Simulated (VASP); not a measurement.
A run of VASP 6.6.1 is set up as follows.

Contents of INCAR:

```
PREC     = Accurate       # precision mode
ENCUT    = 520            # plane-wave cutoff, eV
EDIFF    = 1E-6           # SCF threshold, eV
ISMEAR   = 0              # smearing method
SIGMA    = 0.03           # smearing width, eV
LREAL    = Auto         
LASPH    = T              # aspherical terms in the spheres
NELM     = 120            # most SCF steps
ALGO     = Normal         # electronic algorithm
ISIF     = 2              # what is computed and relaxed
LWAVE    = F              # write WAVECAR
LCHARG   = F              # write CHGCAR
GGA      = PE             # functional
IVDW     = 12             # dispersion correction
NBANDS   = 371            # bands
GGA_COMPAT= F            
NELMDL   = -8
```

Contents of KPOINTS:

```
regular mesh
0
Gamma
  1 1 1
```

Contents of POSCAR:

```
Zn36H2SO36
1.0
    9.7500000000      0.0000000000      0.0000000000
    0.0000000000     10.4140000000      0.0000000000
    0.0000000000      0.0000000000     22.0673593120
Zn O S H
36 36 1 2
Direct
    0.1666666700      0.0000000000      0.1132895000
    0.0000000000      0.2500000000      0.1558045100
   -0.0010093868      0.0020362285      0.2425486913
    0.1658353219      0.2522853121      0.2821917484
    0.1674458877     -0.0035796893      0.3735113078
   -0.0005166039      0.2707922949      0.3994060444
    0.1666666700      0.5000000000      0.1132895000
    0.0000000000      0.7500000000      0.1558045100
   -0.0004072911      0.5041235034      0.2424537811
    0.1701830388      0.7553570541      0.2846777192
    0.1584199458      0.5106643768      0.3700706296
    0.0018162260      0.7713883441      0.3984733048
    0.5000000000      0.0000000000      0.1132895000
    0.3333333300      0.2500000000      0.1558045100
    0.3334429553      0.0025511376      0.2423879763
    0.5009943245      0.2522342402      0.2821752395
    0.4992613482     -0.0037898488      0.3736057858
    0.3335118758      0.2547614758      0.3989841741
    0.5000000000      0.5000000000      0.1132895000
    0.3333333300      0.7500000000      0.1558045100
    0.3333658757      0.5038994814      0.2418877695
    0.4964756609      0.7551888305      0.2850183754
    0.5088200718      0.5104765695      0.3699168613
    0.3328421399      0.7624270177      0.4239047074
    0.8333333300      0.0000000000      0.1132895000
    0.6666666700      0.2500000000      0.1558045100
    0.6676849602      0.0019240648      0.2425891200
    0.8334311046      0.2550598214      0.2825879694
    0.8334180045      0.0022251748      0.3743127649
    0.6674465329      0.2704647763      0.3993117750
    0.8333333300      0.5000000000      0.1132895000
    0.6666666700      0.7500000000      0.1558045100
    0.6673695444      0.5041149422      0.2424480582
    0.8332668071      0.7526420542      0.2825817600
    0.8336781150      0.5034433264      0.3759602485
    0.6648581340      0.7711631658      0.3988537491
    0.1666666700      0.1885000000      0.1132895000
    0.0000000000      0.4385000000      0.1558045100
   -0.0007379511      0.1922781543      0.2429181556
    0.1674898042      0.4427796513      0.2848687557
    0.1647396584      0.1910211835      0.3704812679
    0.0025040689      0.4468031688      0.4142840827
    0.1666666700      0.6885000000      0.1132895000
    0.0000000000      0.9385000000      0.1558045100
    0.0019333729      0.6930293778      0.2434931889
    0.1663018220      0.9452845244      0.2837450636
    0.1707793626      0.6967749079      0.3710555751
   -0.0003533427      0.9476467826      0.4133910091
    0.5000000000      0.1885000000      0.1132895000
    0.3333333300      0.4385000000      0.1558045100
    0.3334089038      0.1928306447      0.2431765323
    0.4993271440      0.4427396649      0.2847644847
    0.5021144182      0.1908029619      0.3704418896
    0.3335819056      0.4393913877      0.4105212143
    0.5000000000      0.6885000000      0.1132895000
    0.3333333300      0.9385000000      0.1558045100
    0.3334904104      0.6921321578      0.2425812423
    0.5004112558      0.9451065067      0.2838132733
    0.4956449153      0.6966325535      0.3715558056
    0.3332495098      0.9437373571      0.4111724871
    0.8333333300      0.1885000000      0.1132895000
    0.6666666700      0.4385000000      0.1558045100
    0.6676014543      0.1921983135      0.2429295130
    0.8335031673      0.4449670490      0.2856625131
    0.8336365309      0.1932170614      0.3704048812
    0.6647836842      0.4464867022      0.4138905402
    0.8333333300      0.6885000000      0.1132895000
    0.6666666700      0.9385000000      0.1558045100
    0.6645563515      0.6930382445      0.2435765292
    0.8333961869      0.9430104293      0.2848954224
    0.8332876609      0.6929204747      0.3710287356
    0.6672225605      0.9476358346      0.4133241523
    0.3359421852      0.6397387316      0.5097602061
    0.3337204025      0.4850090393      0.4512791626
    0.1980052671      0.6388091801      0.5165540458
```

Potentials or basis: VASP PAW PBE potentials, release 64 (Zn, O, S, H).

Launch:

```sh
$ cat potpaw_PBE.64/Zn/POTCAR potpaw_PBE.64/O/POTCAR potpaw_PBE.64/S/POTCAR potpaw_PBE.64/H/POTCAR > POTCAR
$ mpirun -np 1 vasp_gam > vasp.out
```

Q: Estimate the dispersion energy per atom.

A: -0.168 eV.

Q: Predict the band gap on the k mesh.

A: 0.72 eV.

Q: What does it give for the largest force?

A: 1.567 eV/Å.

Forces on the atoms (eV/Å):
```
Zn   0.000  1.104  1.071
Zn  -0.010 -0.823 -0.680
Zn  -0.005  0.000 -0.026
Zn   0.002  0.004  0.022
Zn  -0.013  0.021 -0.031
Zn   0.000 -0.039  0.034
Zn  -0.007  1.173  1.038
Zn   0.035 -0.805 -0.567
Zn   0.001 -0.013 -0.020
Zn  -0.005 -0.003  0.007
Zn   0.032 -0.023 -0.014
Zn  -0.004 -0.047  0.031
Zn   0.000  1.103  1.071
Zn  -0.001 -0.826 -0.677
Zn   0.001  0.000 -0.024
Zn   0.001  0.004  0.023
Zn   0.004  0.019 -0.030
Zn  -0.002  0.004  0.051
Zn   0.007  1.174  1.038
Zn   0.003 -0.787 -0.634
Zn   0.000 -0.011 -0.019
Zn   0.006 -0.005  0.007
Zn  -0.034 -0.018 -0.007
Zn  -0.002 -0.065  0.046
Zn   0.000  1.114  1.057
Zn   0.011 -0.824 -0.677
Zn   0.000  0.000 -0.025
Zn  -0.001 -0.003  0.019
Zn   0.001  0.014 -0.031
Zn   0.000 -0.044  0.033
Zn   0.001  1.150  1.046
Zn  -0.039 -0.807 -0.558
Zn  -0.005 -0.012 -0.019
Zn   0.001  0.000  0.017
Zn   0.003 -0.005 -0.025
Zn   0.003 -0.047  0.032
O    0.007 -0.488  0.119
O    0.003  0.197 -0.542
O   -0.004 -0.002 -0.014
O    0.003  0.000  0.012
O   -0.022 -0.050 -0.023
O    0.005  0.063  0.096
O   -0.011 -0.551  0.077
O   -0.019  0.196 -0.655
O    0.010  0.013 -0.010
O    0.005  0.009  0.028
O    0.050  0.014  0.012
O    0.002  0.072  0.086
O   -0.005 -0.489  0.119
O    0.000  0.164 -0.610
O   -0.002  0.000 -0.018
O    0.000  0.001  0.015
O    0.029 -0.050 -0.024
O   -0.002  0.015 -0.003
O    0.014 -0.553  0.075
O    0.001  0.210 -0.672
O   -0.004  0.008 -0.017
O    0.002  0.012  0.031
O   -0.052  0.010  0.006
O    0.002  0.038  0.060
O    0.000 -0.494  0.104
O   -0.001  0.197 -0.545
O    0.005 -0.004 -0.020
O   -0.001  0.013  0.033
O   -0.006 -0.036 -0.015
O    0.002  0.060  0.095
O   -0.003 -0.542  0.116
O    0.018  0.196 -0.655
O   -0.010  0.012 -0.012
O    0.000  0.006  0.033
O   -0.005 -0.020 -0.012
O    0.000  0.068  0.089
S   -0.074 -0.014  0.014
H    0.007  0.038  0.055
H    0.070  0.001 -0.009
```

Caveat: the k points lie up to 0.64 Å⁻¹ apart.

The PBE+D3(BJ) single point behind this (75 atoms in its input) took 99 min of wall time on one MPI rank of Intel Xeon 8259CL. The host was shared with other jobs.
